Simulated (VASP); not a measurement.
# Si12CO22 (a cell with a defect) in VASP: notebook

Si12CO22 (a cell with a defect) is run at these levels: PBE, LDA; tasks: single point.

Everything below comes from runs of VASP 6.6.1. Logs are shortened: lines on timing, memory, paths and dates and some standing lists are left out, and cuts for length are marked.

## 1. The cell of the first run

The cell holds a defect, 35 atoms: a = 7.454 Å, b = 7.454 Å, c = 10.042 Å, α = 70.32°, β = 70.32°, γ = 71.37°.

## 2. Single point, PBE, collinear spin

File INCAR:

```
SYSTEM = Si12CO22
PREC = Accurate ; ENCUT = 520
EDIFF = 1E-6 ; ISMEAR = 0
SIGMA = 0.01 ; LREAL = Auto
LASPH = .TRUE. ; NELM = 200
ALGO = Normal ; ISIF = 2
LWAVE = .FALSE. ; LCHARG = .FALSE.
ISPIN = 2 ; MAGMOM = 0 0 0 0 0 0 0 0 0 0 0 0 0.04 0 0 0 0.01 0.02 0 0 0 0.01 0 0 0 0.04 0 0 0 0 0.02 0 0 0 0.93
LORBIT = 11 ; NUPDOWN = 2.0
GGA = PE ; NBANDS = 119
GGA_COMPAT = .FALSE.
```

File KPOINTS:

```
Automatic mesh
0
Gamma
  1 1 1
  0.25 0.25 0.25
```

File POSCAR:

```
Si12CO22
1.0
   -2.5104095100      4.3481568300      5.5092742100
    5.0208190300      0.0000000000      5.5092742100
    5.0208190300      8.6963136500      0.0000000000
Si O C
12 22 1
Direct
    0.4170827617      0.9172357652      0.0472794660
    0.9420825604      0.3764889434      0.2762046610
    0.0072564885      0.0312164085      0.2641132251
    0.4973156902      0.5086369143      0.0066980730
    0.0763565732      0.5804753297      0.4484437432
    0.5974771861      0.0764091014      0.2033244269
    0.4081040063      0.9273059694      0.5378818434
    0.9047122257      0.4392859573      0.7778989714
   -0.0039064408      0.0077197173      0.7614618027
    0.4797756947      0.4928527354      0.5236245921
    0.1004366873      0.5762718600      0.9387922338
    0.5873504150      0.0727723497      0.7096472139
    0.0675561900      0.4656880257      0.3378106738
    0.5834914060      0.9530447612      0.1014400295
    0.0460667272      0.8193049349      0.3868595773
    0.5328261732      0.3085006147      0.1324819501
    0.2002740473      0.0293044059      0.1238570063
    0.2910039837      0.4877312859      0.4801143516
    0.8207246606      1.0254043014      0.2146147560
    0.4311513615      0.6837007504      0.0881009097
    0.4436810504      0.0242995226      0.3627120714
    0.9703228903      0.4853196188      0.1001500049
    0.0723175993      0.4949856121      0.8170667263
    0.5607349363      0.9785496740      0.5952412726
    0.0369469640      0.8155889624      0.8951889926
    0.5211919503      0.3103501764      0.6638183395
    0.1845327427      0.0177794800      0.6197760977
    0.6924211536      0.5329860462      0.8732412712
    0.3301836225      0.5092417849      0.9369155470
    0.8179149859      1.0003382024      0.7062085318
    0.4439152844      0.6917997555      0.5718460964
    0.9393519049      0.2015587223      0.8210731818
    0.4503058155      0.0012813033      0.8716948385
    0.9127424954      0.5316758507      0.6043662783
    0.6894349151      0.4585252563      0.3701781774
```

Potentials or basis: VASP PAW PBE potentials, release 64 (Si, O, C).

Launch:

```
$ cat potpaw_PBE.64/Si/POTCAR potpaw_PBE.64/O/POTCAR potpaw_PBE.64/C/POTCAR > POTCAR
$ mpirun -np 1 vasp_std > vasp.out
```

OUTCAR:

```text
SYSTEM = Si12CO22
   PREC = Accurate
   ENCUT = 520
   EDIFF = 1E-6
   ISMEAR = 0
   LREAL = Auto
   LASPH = .TRUE.
   NELM = 200
   ISIF = 2
   ISPIN = 2
   LORBIT = 11
   NUPDOWN = 2.0
   GGA = PE

 ion  position               nearest neighbor table
   1  0.417  0.917  0.047-  33 1.62  17 1.62  20 1.63  14 1.63   4 3.05   6 3.06  12 3.14   3 3.15

   2  0.942  0.376  0.276-  22 1.65  13 1.66  35 1.81   3 2.50
   3  0.007  0.031  0.264-  17 1.64  19 1.64  15 1.65   2 2.50   1 3.15
   4  0.497  0.509  0.007-  16 1.61  29 1.62  28 1.62  20 1.63   1 3.05  11 3.11   8 3.14
   5  0.076  0.580  0.448-  18 1.62  34 1.64  13 1.64  15 1.64   8 3.06
   6  0.597  0.076  0.203-  16 1.61  19 1.62  21 1.63  14 1.63   1 3.06   7 3.13
   7  0.408  0.927  0.538-  31 1.62  21 1.62  24 1.62  27 1.63  12 3.11   6 3.13
   8  0.905  0.439  0.778-  28 1.62  23 1.63  32 1.63  34 1.63   5 3.06  11 3.07   9 3.12   4 3.14

   9  0.996  0.008  0.761-  30 1.62  32 1.63  25 1.63  27 1.63  11 3.10   8 3.12  12 3.12
  10  0.480  0.493  0.524-  18 1.62  31 1.63  26 1.63  35 1.81  12 3.07
  11  0.100  0.576  0.939-  29 1.62  22 1.63  23 1.63  25 1.63   8 3.07   9 3.10   4 3.11
  12  0.587  0.073  0.710-  33 1.62  30 1.62  26 1.62  24 1.62  10 3.07   7 3.11   9 3.12   1 3.14
[... 22 lines left out ...]
  34  0.913  0.532  0.604-   8 1.63   5 1.64
  35  0.689  0.459  0.370-   2 1.81  10 1.81

  LATTYP: Found a base centered monoclinic cell.
 ALAT       =    12.1085520629
 B/A-ratio  =     0.7181959996
 C/A-ratio  =     0.8293013073
 COS(beta)  =    -0.4146506542

  Lattice vectors:

 A1 = (   2.5104095100,  -4.3481568300,  -5.5092742100)
 A2 = (  -5.0208190300,   0.0000000000,  -5.5092742100)
 A3 = (   5.0208190300,   8.6963136500,   0.0000000000)

Analysis of symmetry for initial positions (statically):
=====================================================================
 Subroutine PRICEL returns:
 Original cell was already a primitive cell.

 Routine SETGRP: Setting up the symmetry group for a
 base centered monoclinic supercell.

 Subroutine GETGRP returns: Found  1 space group operations
 (whereof  1 operations were pure point group operations)
 out of a pool of  4 trial point group operations.

The static configuration has the point symmetry C_1 .

Analysis of symmetry for dynamics (positions and initial velocities):
=====================================================================
 Subroutine PRICEL returns:
 Original cell was already a primitive cell.

 Routine SETGRP: Setting up the symmetry group for a
 base centered monoclinic supercell.

 Subroutine GETGRP returns: Found  1 space group operations
 (whereof  1 operations were pure point group operations)
 out of a pool of  4 trial point group operations.

The dynamic configuration has the point symmetry C_1 .

Analysis of structural, dynamic, and magnetic symmetry:
=====================================================================
 Subroutine PRICEL returns:
 Original cell was already a primitive cell.

 Routine SETGRP: Setting up the symmetry group for a
 base centered monoclinic supercell.

 Subroutine GETGRP returns: Found  1 space group operations
 (whereof  1 operations were pure point group operations)
 out of a pool of  4 trial point group operations.

The overall configuration has the point symmetry C_1 .

 Subroutine INISYM returns: Found  1 space group operations
 (whereof  1 operations are pure point group operations),
 and found     1 'primitive' translations

----------------------------------------------------------------------------------------

                                     Primitive cell

  volume of cell :     481.0987

  direct lattice vectors                    reciprocal lattice vectors
    -2.510409510  4.348156830  5.509274210    -0.099585346  0.057495626  0.090756056
     5.020819030  0.000000000  5.509274210     0.099585346 -0.057495626  0.090756056
     5.020819030  8.696313650  0.000000000     0.049792673  0.086243439 -0.045378028

  length of vectors
     7.453906764  7.453906764 10.041638055     0.146491126  0.146491126  0.109436770

  position of ions in fractional coordinates (direct lattice)
     0.417082762  0.917235765  0.047279466
[... 104 lines left out ...]
   total plane-waves  NPLWV = 250880
   dimension x,y,z NGX =    56 NGY =   56 NGZ =   80
   dimension x,y,z NGXF=   112 NGYF=  112 NGZF=  160
   ions per type =              12  22   1
   NGX,Y,Z   is equivalent  to a cutoff of  12.49, 12.49, 13.24 a.u.
   NGXF,Y,Z  is equivalent  to a cutoff of  24.98, 24.98, 26.49 a.u.
 SYSTEM =  Si12CO22
   PREC   = accura    normal or accurate (medium, high low for compatibility)
   ISTART =      0    job   : 0-new  1-cont  2-samecut
   ICHARG =      2    charge: 1-file 2-atom 10-const
   ISPIN  =      2    spin polarized calculation?
   LNONCOLLINEAR =      F non collinear calculations
   LSORBIT =      F    spin-orbit coupling
   LASPH  =      T    aspherical Exc in radial PAW
   ENCUT  =  520.0 eV  38.22 Ry    6.18 a.u.  13.86 13.86 18.67*2*pi/ulx,y,z
   NELM   =    200;   NELMIN=  2; NELMDL= -5     # of ELM steps
   EDIFF  = 0.1E-05   stopping-criterion for ELM
   LREAL  =      T    real-space projection
   EDIFFG = 0.1E-04   stopping-criterion for IOM
   NSW    =      0    number of steps for IOM
   IBRION =     -1    ionic relax: 0-MD 1-quasi-New 2-CG
   NFREE  =      0    steps in history (QN), initial steepest desc. (CG)
   ISIF   =      2    stress and relaxation
   ISYM   =      2    0-nonsym 1-usesym 2-fastsym
   POTIM  = 0.5000    time-step for ionic-motion
   TEBEG  =    0.0;   TEEND  =   0.0 temperature during run
   PSTRESS=    0.0 pullay stress
   NELECT =     184.0000    total number of electrons
   NUPDOWN=       2.0000    fix difference up-down
   EMIN   =  10.00;   EMAX   =-10.00  energy-range for DOS
   EFERMI =   0.00;   METHOD = LEGACY
   ISMEAR =     0;   SIGMA  =   0.01  broadening in eV -4-tet -1-fermi 0-gaus
   EFERMI_NEDOS =   21; number of points for ismear=-14 and -15
   IALGO  =     38    algorithm
   IMIX   =      4    mixing-type and parameters
     AMIX     =   0.40;   BMIX     =  1.00
     AMIX_MAG =   1.60;   BMIX_MAG =  1.00
  volume/ion in A,a.u.               =      13.75        92.76
  Fermi-wavevector in a.u.,A,eV,Ry     =   1.188327  2.245613 19.213081  1.412122
  Thomas-Fermi vector in A             =   2.324459
   LORBIT       =     11    0 simple, 1 ext, 2 COOP (PROOUT), +10 PAW based schemes
   GGA     = PE    functional components
   LHFCALC =     F    Hartree Fock is set to
   AEXX    =    0.0000 exact exchange contribution
   IVDW    =     0    specifies the selected vdW correction
   LEPSILON=     F    determine dielectric tensor
   LRPA    =     F    only Hartree local field effects (RPA)
 spin polarized calculation
 Gauss-broadening in eV      SIGMA  =   0.01
  energy-cutoff  :      520.00
  volume of cell :      481.10
 maximum number of plane-waves:     12934
 NGX is ok and might be reduce to    56

 number of electron     184.0000007 magnetization       2.0000808

 Free energy of the ion-electron system (eV)
  ---------------------------------------------------
  ext. energy  EPLUGINS =         0.00000000
  ---------------------------------------------------
  free energy    TOTEN  =      -270.70896926 eV

  energy without entropy =     -270.70896926  energy(sigma->0) =     -270.70896926

 E-fermi :   1.4034     XC(G=0):  -8.8296

 val. band max:        1.9226428258   @ k =   0.2500   0.2500   0.2500
 cond. band min:       3.9519074127   @ k =   0.2500   0.2500   0.2500
 fundamental gap:      2.0292645869
 Fermi energy:         1.9763547835

 spin component 1

 k-point     1 :       0.2500    0.2500    0.2500
  band No.  band energies     occupation
      1     -18.5244      1.00000
      2     -18.1827      1.00000
      3     -18.0844      1.00000
      4     -17.9589      1.00000
      5     -17.9223      1.00000
      6     -17.7188      1.00000
[... 96 lines left out ...]
    103       9.5043      0.00000
    104       9.6287      0.00000
 Fermi energy:         1.4034447739

 spin component 2

 k-point     1 :       0.2500    0.2500    0.2500
  band No.  band energies     occupation
      1     -18.5180      1.00000
      2     -18.1770      1.00000
      3     -18.0756      1.00000
      4     -17.9520      1.00000
      5     -17.9092      1.00000
      6     -17.7062      1.00000
[... 96 lines left out ...]
    103       9.5421      0.00000
    104       9.6558      0.00000
 [bands above 104 left out]

------------------------ aborting loop because EDIFF is reached ----------------------------------------

  FORCE on cell =-STRESS in cart. coord.  units (eV):
  Direction    XX          YY          ZZ          XY          YZ          ZX
  --------------------------------------------------------------------------------------
  -------------------------------------------------------------------------------------
  Total        0.2868625      2.1595130      0.1555047     -1.9696511      0.2638398     -5.1373717
  in kB        0.9553231      7.1917115      0.5178691     -6.5594244      0.8786516    -17.1087161
  external PRESSURE =       2.8883012 kB  Pullay stress =       0.0000000 kB

 VOLUME and BASIS-vectors are now :
 -----------------------------------------------------------------------------
  energy-cutoff  :      520.00
  volume of cell :      481.10
      direct lattice vectors                 reciprocal lattice vectors
    -2.510409510  4.348156830  5.509274210    -0.099585346  0.057495626  0.090756056
     5.020819030  0.000000000  5.509274210     0.099585346 -0.057495626  0.090756056
     5.020819030  8.696313650  0.000000000     0.049792673  0.086243439 -0.045378028

 POSITION                                       TOTAL-FORCE (eV/Angst)
 -----------------------------------------------------------------------------------
      3.79561      2.22470      7.35113         0.012349     -0.014963     -0.005953
      0.91204      6.49829      7.26437         0.001917     -0.003457     -0.044382
      1.46458      2.32836      0.21196         0.035015     -0.003366      0.023026
      1.33894      2.22066      5.54207        -0.005532      0.014112     -0.002162
      4.97433      4.23182      3.61867        -0.007394     -0.012288      0.009006
     -0.09542      4.36610      3.71262        -0.002937      0.002088      0.012615
[... 27 lines left out ...]
      3.41250      9.22451      7.95770        -0.008815      0.005220     -0.001192
      2.43001      6.21696      6.32443         0.005967      0.015234     -0.004305
 -----------------------------------------------------------------------------------
    total drift:                               -0.007353      0.007892      0.004584

  FREE ENERGIE OF THE ION-ELECTRON SYSTEM (eV)
  ---------------------------------------------------
  free  energy   TOTEN  =      -270.7089692630 eV

  energy  without entropy=     -270.7089692630  energy(sigma->0) =     -270.70896926

 total charge

# of ion       s       p       d       tot
------------------------------------------
    1        0.641   0.984   0.000   1.625
    2        0.681   0.919   0.000   1.600
    3        0.667   0.900   0.000   1.567
    4        0.639   0.988   0.000   1.627
    5        0.632   0.956   0.000   1.587
    6        0.636   0.981   0.000   1.616
[... 27 lines left out ...]
   34        1.549   3.673   0.000   5.222
   35        0.898   1.466   0.000   2.365
--------------------------------------------------
tot         42.695  94.112   0.000 136.807

 magnetization (x)

# of ion       s       p       d       tot
------------------------------------------
    1        0.000   0.000   0.000   0.001
    2       -0.005  -0.005   0.000  -0.010
    3        0.005   0.006   0.000   0.011
    4        0.000   0.000   0.000   0.000
    5       -0.000   0.001   0.000   0.000
    6        0.000   0.000   0.000   0.000
[... 27 lines left out ...]
   34        0.000   0.002   0.000   0.003
   35        0.049   0.769   0.000   0.818
--------------------------------------------------
tot          0.053   0.915   0.000   0.968
```

It took 5.3 min on 1 thread of Oxide Virtual Turin-like, shared host; peak memory 0.71 GiB.

What came out:

```
Free energy                                           : -270.7090 eV
Pressure                                              : 0.3 GPa
Largest force                                         : 0.045 eV/Å
Net moment                                            : 2.00 μB per cell
Site moments                                          : Si +0.00, -0.01, +0.01, -0.00 (each value once); O +0.04, +0.00, +0.01, +0.02 (each value once); C +0.82 μB
Valence electrons inside the program's atomic spheres : Si 1.62, 1.60, 1.57, 1.63, 1.59, 1.61, 1.64 (each value once); O 5.19, 5.22, 5.21, 5.26, 5.23, 5.24, 5.25 (each value once); C 2.37
```

Forces in eV/Å, atoms in the order of the input:
```
Si   0.012 -0.015 -0.006
Si   0.002 -0.003 -0.044
Si   0.035 -0.003  0.023
Si  -0.006  0.014 -0.002
Si  -0.007 -0.012  0.009
Si  -0.003  0.002  0.013
Si   0.003 -0.009  0.000
Si   0.012 -0.010 -0.006
Si   0.009  0.005  0.005
Si  -0.025  0.005  0.026
Si  -0.010  0.000 -0.001
Si  -0.016  0.004 -0.010
O    0.008 -0.005 -0.008
O    0.007 -0.007 -0.005
O   -0.008  0.004 -0.004
O   -0.012 -0.009  0.002
O   -0.010  0.014  0.002
O    0.012  0.011  0.011
O    0.016  0.001  0.001
O   -0.003 -0.010  0.006
O   -0.008  0.008  0.002
O   -0.009 -0.001  0.007
O    0.003 -0.005 -0.001
O    0.013 -0.002 -0.003
O   -0.017 -0.002 -0.006
O   -0.012 -0.009  0.004
O   -0.002  0.013 -0.005
O    0.002  0.013 -0.012
O    0.015  0.005  0.000
O    0.014  0.001  0.002
O   -0.007 -0.016 -0.004
O    0.000 -0.012  0.003
O   -0.008  0.010  0.009
O   -0.009  0.005 -0.001
C    0.006  0.015 -0.004
```

Stress tensor (GPa, compression positive):
```
 0.10 -0.66 -1.71
-0.66  0.72  0.09
-1.71  0.09  0.05
```

Caveat: the k points lie up to 0.92 Å⁻¹ apart, too coarse for converged energies, forces and pressures; the total moment is fixed, so each spin has its own Fermi level and the state may be an excited one.

## 3. Single point, LDA, collinear spin

File INCAR:

```
SYSTEM = Si12CO22
PREC = Accurate
ENCUT = 520
EDIFF = 1E-6
ISMEAR = -1
SIGMA = 0.01
LREAL = Auto
LASPH = .TRUE.
NELM = 200
ALGO = Normal
ISIF = 2
LWAVE = .FALSE.
LCHARG = .TRUE.
ISPIN = 2
MAGMOM = 0 0 0 0 0 0 0 0 0 0 0 0 0.04 0 0 0 0 0.02 0 0 0 0.01 0 0 0 0 0 0 0 0 0.01 0 0 0 0.41
LORBIT = 11
NUPDOWN = 1.0
LELF = .TRUE.
LVHAR = .TRUE.
NBANDS = 119
NELECT = 185.0
GGA_COMPAT = .FALSE.
```

KPOINTS is that of step 2.

File POSCAR:

```
Si12CO22
1.0
   -2.5104095144      4.3481568267      5.5092742089
    5.0208190287      0.0000000000      5.5092742089
    5.0208190287      8.6963136534      0.0000000000
Si O C
12 22 1
Direct
    0.4154977259      0.9187880321      0.0463721423
    0.9243992477      0.3887952780      0.2825660253
    0.0049188246      0.0350261654      0.2677460424
    0.5015808350      0.5047681043      0.0090405026
    0.0808725949      0.5767815490      0.4480661654
    0.5987698959      0.0722072112      0.2049765949
    0.4071954298      0.9209931902      0.5396812307
    0.9103724993      0.4330308431      0.7786715848
   -0.0035326080      0.0026234291      0.7608894836
    0.4915990892      0.4957412508      0.5150400547
    0.1072112560      0.5679707586      0.9396074644
    0.5848834811      0.0761154131      0.7079193697
    0.0740698548      0.4583762974      0.3396312935
    0.5823380593      0.9622931745      0.0949236672
    0.0444972088      0.8167807260      0.3874198179
    0.5317198131      0.3068076029      0.1374425846
    0.1985487333      0.0252155211      0.1251262605
    0.2931004599      0.4853970776      0.4827131780
    0.8220681516      1.0239058840      0.2136822706
    0.4342844927      0.6845018764      0.0852649505
    0.4451813444      0.0161581182      0.3638316536
    0.9840729671      0.4719578690      0.0997251166
    0.0793784864      0.4849522241      0.8184801849
    0.5581684771      0.9769088292      0.5962704277
    0.0409550053      0.8083464596      0.8926050776
    0.5219448014      0.3115006215      0.6621253033
    0.1825737183      0.0188312468      0.6181997363
    0.6997750909      0.5249106354      0.8774319351
    0.3382409152      0.5074917259      0.9346704399
    0.8150572766      0.9958291520      0.7092154669
    0.4321957923      0.6873836008      0.5841538827
    0.9408873312      0.1952954259      0.8220905917
    0.4472627909      0.0023718494      0.8703835401
    0.9167334000      0.5284743965      0.6063055058
    0.6854500272      0.5065381094      0.3570215493
```

Potentials or basis: VASP PAW LDA potentials, release 64 (Si, O, C).

Launch:

```
$ cat potpaw_LDA.64/Si/POTCAR potpaw_LDA.64/O/POTCAR potpaw_LDA.64/C/POTCAR > POTCAR
$ mpirun -np 1 vasp_std > vasp.out
```

Run time: 3.2 min. Hardware: 1 thread of Oxide Virtual Turin-like, shared host; peak memory 0.45 GiB.

The run converged. Its results:

- Free energy: -292.5268 eV
- Largest force: 0.360 eV/Å
- Net moment: 1.00 μB per cell
- Site moments: Si -0.00, +0.00 (each value once); O +0.04, -0.00, +0.00, +0.02, +0.01 (each value once); C +0.37 μB
- Valence electrons inside the program's atomic spheres: Si 1.65, 1.61, 1.58, 1.64, 1.66 (each value once); O 5.16, 5.20, 5.17, 5.22, 5.21, 5.19 (each value once); C 2.43

Forces in eV/Å, atoms in the order of the input:
```
Si   0.007 -0.029 -0.016
Si   0.053 -0.139  0.289
Si  -0.292 -0.126 -0.163
Si   0.005  0.021 -0.007
Si   0.004  0.040 -0.008
Si  -0.001 -0.019  0.020
Si   0.032 -0.020  0.009
Si   0.028  0.000 -0.002
Si   0.025  0.014 -0.004
Si   0.196  0.093 -0.132
Si  -0.059 -0.008  0.027
Si  -0.030  0.014 -0.040
O    0.268 -0.032 -0.107
O    0.326 -0.062 -0.141
O   -0.171 -0.152 -0.070
O   -0.194 -0.140  0.002
O   -0.107  0.218 -0.101
O    0.203  0.005  0.115
O    0.210  0.053  0.003
O   -0.131 -0.258  0.171
O   -0.132  0.193  0.123
O   -0.049  0.130  0.165
O    0.268  0.005 -0.160
O    0.267 -0.027 -0.135
O   -0.248 -0.232 -0.035
O   -0.222 -0.203 -0.067
O   -0.102  0.237 -0.121
O   -0.132  0.127 -0.165
O    0.272  0.115 -0.004
O    0.270  0.087  0.063
O   -0.099 -0.238  0.090
O   -0.113 -0.272  0.111
O   -0.111  0.191  0.168
O   -0.184  0.251  0.173
C   -0.056  0.165 -0.052
```

Caveat: the k points lie up to 0.92 Å⁻¹ apart, too coarse for converged energies, forces and pressures; the cell carries a net charge on a neutralising background, which shifts energy and pressure; the cell is charged against a uniform background, so pressure and absolute levels hang on convention; the total moment is fixed, so each spin has its own Fermi level and the state may be an excited one.

(Continued in part 2 of 2.)
